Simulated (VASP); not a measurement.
# SiC (F-43m) in VASP: a series of runs, part 2 of 2

VASP 6.6.1.

## 4. Relaxation of cell and atoms, PBE, target pressure -2 GPa, at which the enthalpy is minimised

This run uses another cell than the first one, of 10.35 Å³/atom.

INCAR reads:

```
SYSTEM = SiC
PREC = Accurate ; ENCUT = 600
EDIFF = 1E-7 ; ISMEAR = -1
SIGMA = 0.02 ; LREAL = .FALSE.
LASPH = .TRUE. ; NELM = 120
ALGO = Normal ; ISIF = 3
LWAVE = .FALSE. ; LCHARG = .FALSE.
GGA = PE ; IBRION = 2
NSW = 80 ; EDIFFG = -0.01
PSTRESS = -20.0 ; GGA_COMPAT = .FALSE.
NELMIN = 4
```

KPOINTS reads:

```
regular mesh
0
G
  8 8 8
  0 0 0
```

POSCAR reads:

```
SiC
1.0
    0.0000000000      2.1790000000      2.1790000000
    2.1790000000      0.0000000000      2.1790000000
    2.1790000000      2.1790000000      0.0000000000
Si C
1 1
Direct
    0.0000000000      0.0000000000      0.0000000000
    0.2500000000      0.2500000000      0.2500000000
```

Potentials or basis: VASP PAW PBE potentials, release 64 (Si, C).

Started as:

```console
cat potpaw_PBE.64/Si/POTCAR potpaw_PBE.64/C/POTCAR > POTCAR
mpirun -np 1 vasp_std > vasp.out
```

OUTCAR:

```text
SYSTEM = SiC
   PREC = Accurate
   ENCUT = 600
   EDIFF = 1E-7
   ISMEAR = -1
   LREAL = .FALSE.
   LASPH = .TRUE.
   NELM = 120
   ISIF = 3
   GGA = PE
   IBRION = 2
   NSW = 80
   EDIFFG = -0.01
   PSTRESS = -20.0
   NELMIN = 4

 ion  position               nearest neighbor table
   1  0.000  0.000  0.000-   2 1.89   2 1.89   2 1.89   2 1.89
   2  0.250  0.250  0.250-   1 1.89   1 1.89   1 1.89   1 1.89

  LATTYP: Found a face centered cubic cell.
 ALAT       =     4.3580000000

  Lattice vectors:

 A1 = (   0.0000000000,   2.1790000000,   2.1790000000)
 A2 = (   2.1790000000,   0.0000000000,   2.1790000000)
 A3 = (   2.1790000000,   2.1790000000,   0.0000000000)

Analysis of symmetry for initial positions (statically):
=====================================================================
 Subroutine PRICEL returns:
 Original cell was already a primitive cell.

 Routine SETGRP: Setting up the symmetry group for a
 face centered cubic supercell.

 Subroutine GETGRP returns: Found 24 space group operations
[... 173 lines left out ...]
  -------------------------------------------------------------------------------------
  Total        0.3975460      0.3975460      0.3975460      0.0000000      0.0000000      0.0000000
  in kB       30.7819613     30.7819613     30.7819613      0.0000000      0.0000000      0.0000000
  external PRESSURE =      50.7819613 kB  Pullay stress =     -20.0000000 kB
[... 63 lines left out ...]
--------------------------------------- Ionic step        3  -------------------------------------------

 number of electron       8.0000000 magnetization

 Free energy of the ion-electron system (eV)
  ---------------------------------------------------
  ext. energy  EPLUGINS =         0.00000000
  ---------------------------------------------------
  free energy    TOTEN  =       -15.05955316 eV

  energy without entropy =      -15.05955316  energy(sigma->0) =      -15.05955316

 E-fermi :   8.2828     XC(G=0): -11.2523

 val. band max:        7.8428093500   @ k =   0.0000   0.0000   0.0000
 cond. band min:       9.2210308008   @ k =   0.5000   0.5000   0.0000
 fundamental gap:      1.3782214508
 Fermi energy:         8.2827621164

 k-point     1 :       0.0000    0.0000    0.0000
  band No.  band energies     occupation
      1      -7.3754      2.00000
      2       7.8428      2.00000
      3       7.8428      2.00000
      4       7.8428      2.00000
      5      13.7981      0.00000
      6      14.9866      0.00000
      7      14.9866      0.00000
      8      14.9866      0.00000
[... 243 lines left out ...]
 k-point    24 :      -0.3750    0.2500    0.1250
  band No.  band energies     occupation
      1      -3.2603      2.00000
      2       0.1219      2.00000
      3       4.1733      2.00000
      4       5.6186      2.00000
      5      13.0401      0.00000
      6      14.9525      0.00000
      7      17.7921      0.00000
      8      18.6436      0.00000

 [... further k-points ...]

------------------------ aborting loop because EDIFF is reached ----------------------------------------

  FORCE on cell =-STRESS in cart. coord.  units (eV):
  Direction    XX          YY          ZZ          XY          YZ          ZX
  --------------------------------------------------------------------------------------
  -------------------------------------------------------------------------------------
  Total       -0.2655557     -0.2655557     -0.2655557      0.0000000      0.0000000     -0.0000000
  in kB      -20.0789160    -20.0789160    -20.0789160      0.0000000      0.0000000     -0.0000000
  external PRESSURE =      -0.0789160 kB  Pullay stress =     -20.0000000 kB
[... 21 lines left out ...]
  energy  without entropy=      -15.0595531559  energy(sigma->0) =      -15.05955316

  enthalpy is  TOTEN    =       -15.3240651502 eV   P V=       -0.2645119943

 reached required accuracy - stopping structural energy minimisation
```

OSZICAR:

```text
N       E                     dE             d eps       ncg     rms          rms(c)
DAV:   1     0.541189068874E+01    0.54119E+01   -0.43111E+03   480   0.932E+02
DAV:   2    -0.165166233572E+02   -0.21929E+02   -0.20635E+02   656   0.113E+02
DAV:   3    -0.169116536639E+02   -0.39503E+00   -0.39503E+00   504   0.186E+01
[... 26 lines left out ...]
DAV:   4    -0.150595529610E+02    0.91845E-04   -0.13400E-04   544   0.709E-02    0.267E-02
DAV:   5    -0.150595527322E+02    0.22883E-06   -0.35009E-06   680   0.154E-02    0.139E-02
DAV:   6    -0.150595534411E+02   -0.70888E-06   -0.34674E-07   528   0.477E-03    0.204E-03
DAV:   7    -0.150595532333E+02    0.20775E-06   -0.34782E-08   264   0.131E-03    0.450E-04
DAV:   8    -0.150595531559E+02    0.77414E-07   -0.39767E-09   240   0.585E-04
   3 F= -.15324065E+02 E0= -.15324065E+02  d E =-.770041E-02
```

CONTCAR:

```text
SiC
   1.00000000000000
     0.0000000000000000    2.1963353603783999    2.1963353603783999
     2.1963353603783999    0.0000000000000000    2.1963353603783999
     2.1963353603783999    2.1963353603783999    0.0000000000000000
  Si              C
     1     1
Direct
     0.0000000000000000    0.0000000000000000    0.0000000000000000
     0.2500000000000000    0.2500000000000000    0.2500000000000000

  0.00000000E+00  0.00000000E+00  0.00000000E+00
  0.00000000E+00  0.00000000E+00  0.00000000E+00
```

Wall time 11 s (1 thread of Intel Xeon 8481C, shared host); peak memory 0.15 GiB.

What came out:

* Free energy: -15.0596 eV
* Relaxed volume: 10.59 Å³/atom
* Relaxed cell: a = 3.106 Å, b = 3.106 Å, c = 3.106 Å, α = 60.00°, β = 60.00°, γ = 60.00°
* Space group after relaxing (to 0.1 Å): F-43m (No. 216)
* Energy change on relaxing (the run minimises the enthalpy): -0.7 meV/atom
* Ionic steps: 3
* Pressure after relaxing: -2.0 GPa
* Band gap on the k mesh: 1.38 eV (least direct gap 4.52 eV)

Step by step:
```tsv
step	energy change (eV)	largest force (eV/Å)	pressure (GPa)	volume (Å³)
1	0.0000	0.0000	3.08	20.69
2	0.0120	0.0000	-6.55	21.69
3	-0.0015	0.0000	-2.01	21.19
```

Final structure:
```
Si C
1.0
     0.00000    2.19634    2.19634
     2.19634    0.00000    2.19634
     2.19634    2.19634    0.00000
Si C
1 1
Cartesian
  0.0000 0.0000 0.0000
  1.0982 1.0982 1.0982
```

Caveat: the cell is relaxed towards a set pressure, so the run minimises the enthalpy, not the energy.

## 5. Relaxation of cell and atoms, PBE, target pressure 2 GPa, at which the enthalpy is minimised

This run uses another cell than the first one, of 10.35 Å³/atom.

INCAR reads:

```
SYSTEM = SiC
ALGO = Normal ; EDIFF = 1E-7
EDIFFG = -0.01 ; ENCUT = 600
GGA = PE ; GGA_COMPAT = .FALSE.
IBRION = 2 ; ISIF = 3
ISMEAR = -1 ; LASPH = .TRUE.
LCHARG = .FALSE. ; LREAL = .FALSE.
LWAVE = .FALSE. ; NELM = 120
NELMIN = 4 ; NSW = 80
PREC = Accurate ; PSTRESS = 20.0
SIGMA = 0.02
```

KPOINTS reads:

```
k-points
0
G
  8 8 8
  0 0 0
```

POSCAR is that of step 4.

Started as:

```console
cat potpaw_PBE.64/Si/POTCAR potpaw_PBE.64/C/POTCAR > POTCAR
mpirun -np 1 vasp_std > vasp.out
```

Wall time 17 s (1 thread of Intel Xeon 8481C, shared host); peak memory 0.15 GiB.

Results (log left out):

```yaml
Free_energy: -15.0596 eV
Relaxed_volume: 10.40 Å³/atom
Relaxed_cell: a = 3.087 Å, b = 3.087 Å, c = 3.087 Å, α = 60.00°, β = 60.00°, γ = 60.00°
Space_group_after_relaxing_to_0.1_Å: F-43m (No. 216)
Energy_change_on_relaxing_the_run_minimises_the_enthalpy: -0.8 meV/atom
Ionic_steps: 3
Pressure_after_relaxing: 2.0 GPa
Band_gap_on_the_k_mesh: 1.36 eV (least direct gap 4.54 eV)
```

The path:
```tsv
step	energy change (eV)	largest force (eV/Å)	pressure (GPa)	volume (Å³)
1	0.0000	0.0000	3.08	20.69
2	-0.0026	0.0000	0.87	20.90
3	-0.0016	0.0000	2.01	20.79
```

Final structure:
```xyz
2
Lattice="0.0000 2.1825 2.1825 2.1825 0.0000 2.1825 2.1825 2.1825 0.0000" Properties=species:S:1:pos:R:3 pbc="T T T"
Si    0.0000    0.0000    0.0000
C     1.0912    1.0912    1.0912
```

Levels at points of the mesh, in eV from the valence-band top:
```tsv
k point	band 1	band 2	band 3	band 4	band 5	band 6	band 7	band 8
(0.00, 0.00, 0.00)	-15.37	0.00	0.00	0.00	6.18	7.27	7.27	7.27
(0.50, 0.00, 0.00)	-11.82	-8.51	-1.05	-1.05	5.39	7.21	7.21	10.03
(0.50, 0.50, 0.00)	-10.37	-7.78	-3.18	-3.18	1.36	4.31	13.98	13.98
```

Caveat: the cell is relaxed towards a set pressure, so the run minimises the enthalpy, not the energy. PBE usually gives volumes a little too large and moduli too small.

## 6. Single point, PBE

This run uses another cell than the first one, of 10.27 Å³/atom.

INCAR reads:

```
SYSTEM = SiC
ALGO     = Normal         ! electronic algorithm
EDIFF    = 1E-6           ! SCF threshold, eV
ENCUT    = 600            ! plane-wave cutoff, eV
GGA      = PE             ! functional
GGA_COMPAT= .FALSE.      
ISIF     = 2              ! what is computed and relaxed
ISMEAR   = -1             ! smearing method
LASPH    = .TRUE.         ! aspherical terms in the spheres
LCHARG   = .FALSE.        ! write CHGCAR
LREAL    = .FALSE.        ! projectors in reciprocal space
LWAVE    = .FALSE.        ! write WAVECAR
NBANDS   = 11             ! bands
NELM     = 120            ! most SCF steps
PREC     = Accurate       ! precision mode
SIGMA    = 0.02           ! smearing width, eV
```

KPOINTS is that of step 5.

POSCAR reads:

```
SiC
1.0
    0.0000000000      2.1735078176      2.1735078176
    2.1735078176      0.0000000000      2.1735078176
    2.1735078176      2.1735078176      0.0000000000
Si C
1 1
Direct
    0.0000000000      0.0000000000      0.0000000000
    0.2500000000      0.2500000000      0.2500000000
```

Potentials or basis: VASP PAW PBE potentials, release 64 (Si, C).

Started as:

```console
cat potpaw_PBE.64/Si/POTCAR potpaw_PBE.64/C/POTCAR > POTCAR
mpirun -np 1 vasp_std > vasp.out
```

OUTCAR:

```text
SYSTEM = SiC
   EDIFF = 1E-6
   ENCUT = 600
   GGA = PE
   ISIF = 2
   ISMEAR = -1
   LASPH = .TRUE.
   LREAL = .FALSE.
   NELM = 120
   PREC = Accurate

 ion  position               nearest neighbor table
   1  0.000  0.000  0.000-   2 1.88   2 1.88   2 1.88   2 1.88
   2  0.250  0.250  0.250-   1 1.88   1 1.88   1 1.88   1 1.88

  LATTYP: Found a face centered cubic cell.
 ALAT       =     4.3470156352

  Lattice vectors:

 A1 = (   0.0000000000,   2.1735078176,   2.1735078176)
[... 522 lines left out ...]
------------------------ aborting loop because EDIFF is reached ----------------------------------------

  FORCE on cell =-STRESS in cart. coord.  units (eV):
  Direction    XX          YY          ZZ          XY          YZ          ZX
  --------------------------------------------------------------------------------------
  -------------------------------------------------------------------------------------
  Total        0.6161238      0.6161238      0.6161238      0.0000000      0.0000000      0.0000000
  in kB       48.0689881     48.0689881     48.0689881      0.0000000      0.0000000      0.0000000
  external PRESSURE =      48.0689881 kB  Pullay stress =       0.0000000 kB

 VOLUME and BASIS-vectors are now :
 -----------------------------------------------------------------------------
  energy-cutoff  :      600.00
  volume of cell :       20.54
      direct lattice vectors                 reciprocal lattice vectors
     0.000000000  2.173507818  2.173507818    -0.230042881  0.230042881  0.230042881
     2.173507818  0.000000000  2.173507818     0.230042881 -0.230042881  0.230042881
     2.173507818  2.173507818  0.000000000     0.230042881  0.230042881 -0.230042881

 POSITION                                       TOTAL-FORCE (eV/Angst)
 -----------------------------------------------------------------------------------
      0.00000      0.00000      0.00000         0.000000      0.000000      0.000000
      1.08675      1.08675      1.08675        -0.000000     -0.000000     -0.000000
 -----------------------------------------------------------------------------------
    total drift:                               -0.000000     -0.000000     -0.000000

  FREE ENERGIE OF THE ION-ELECTRON SYSTEM (eV)
  ---------------------------------------------------
  free  energy   TOTEN  =       -15.0540880112 eV

  energy  without entropy=      -15.0540880112  energy(sigma->0) =      -15.05408801
```

stdout:

```text
POSCAR found type information on POSCAR SiC
 POSCAR found :  2 types and       2 ions
 scaLAPACK will be used
 LDA part: xc-table for (Slater+PW92), standard interpolation
 POSCAR, INCAR and KPOINTS ok, starting setup
 FFT: planning ... GRIDC
 FFT: planning ... GRID_SOFT
 FFT: planning ... GRID
 WAVECAR not read
 entering main loop
```

Wall time 4.1 s (1 thread of Intel Xeon 8481C, shared host); peak memory 0.15 GiB.

Results:

- Free energy: -15.0541 eV
- Pressure: 4.8 GPa
- Band gap on the k mesh: 1.35 eV (least direct gap 4.55 eV)

Caveat: the cell stands under pressure. As with any semilocal functional, this PBE gap is likely too small.

## 7. Summary

```csv
task,cell,gap on the mesh (eV),pressure (GPa)
single point,"a = 3.097 Å, angles 60.0°, 2 atoms",1.37,-0.1
single point,"a = 3.053 Å, angles 60.0°, 2 atoms",1.33,9.8
relaxation of cell and atoms,"relaxed to -2 GPa from a = 3.082 Å, angles 60.0°, 2 atoms",1.38,-2.0
relaxation of cell and atoms,"relaxed to 2 GPa from a = 3.082 Å, angles 60.0°, 2 atoms",1.36,2.0
single point,"a = 3.074 Å, angles 60.0°, 2 atoms",1.35,4.8
```

Alike in all rows: level PBE; potentials or basis VASP PAW PBE potentials, release 64 (Si, C); no spin polarisation; k mesh 8 × 8 × 8; cutoff (eV) 600; smearing fermi-dirac 0.02 eV.

Caveats: the cell stands under pressure (at least some runs); the cell is relaxed towards a set pressure, so the run minimises the enthalpy, not the energy (at least some runs).

Absolute energies hang on the potentials; compare differences alone.

## 8. Comparison with measurements

Step 2. Measured gap of SiC: 2.4 eV (indirect; quoted in “Insight into the structural, elastic and electronic properties of a new orthorhombic 6O-SiC polytype”, 2020, pmc:7200658). This calculation gives 1.37 eV (-1.03 eV). The value is that of PBE on a finite k mesh, which can miss the band edges, without temperature or zero-point motion. Semilocal functionals fall short of measured gaps as a rule.
